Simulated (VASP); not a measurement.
Set up this calculation in VASP 6.6.1, as the native input.

```yaml
Task: single point
Functional: PBE
Potentials_or_basis: VASP PAW PBE potentials, release 64 (Sr_sv)
Cutoff: 400 eV
k_mesh: 8 × 8 × 6
Occupations: gaussian, width 0.1 eV
Spin: no spin polarisation
Dipole_correction: no
Further_INCAR_settings: ALGO = Normal; EDIFF = 1e-06; NBANDS = 11
```

The structure of Sr lies in POSCAR:

```
Sr
1.0
    3.8418570000      0.0000000000      0.0000000000
    0.0000000000      3.8418570000      0.0000000000
    0.0000000000      0.0000000000      5.4277980000
Sr
1
Direct
    0.0000000000      0.0000000000      0.0000000000
```

These files were run (other wordings do the same):

INCAR

```
SYSTEM = Sr
ALGO = Normal
EDIFF = 1E-6
ENCUT = 400
GGA = PE
GGA_COMPAT = .FALSE.
ISIF = 2
ISMEAR = 0
LASPH = .TRUE.
LCHARG = .FALSE.
LREAL = .FALSE.
LWAVE = .FALSE.
NBANDS = 11
NELM = 120
PREC = Accurate
SIGMA = 0.1
```

KPOINTS

```
k-points
0
G
  8 8 6
  0 0 0
```

Potentials or basis: VASP PAW PBE potentials, release 64 (Sr_sv).

Command:

```bash
$ cat potpaw_PBE.64/Sr_sv/POTCAR > POTCAR
$ mpirun -np 1 vasp_std > vasp.out
```

It gave:

* Pressure: -0.2 GPa
* Band gap on the k mesh: zero (bands 5 and 6 overlap by 0.94 eV)

It took 28 s on 1 thread of AMD EPYC 7R43 64-Core Processor (Zen 3), with other jobs on the host, peak memory 0.15 GiB.
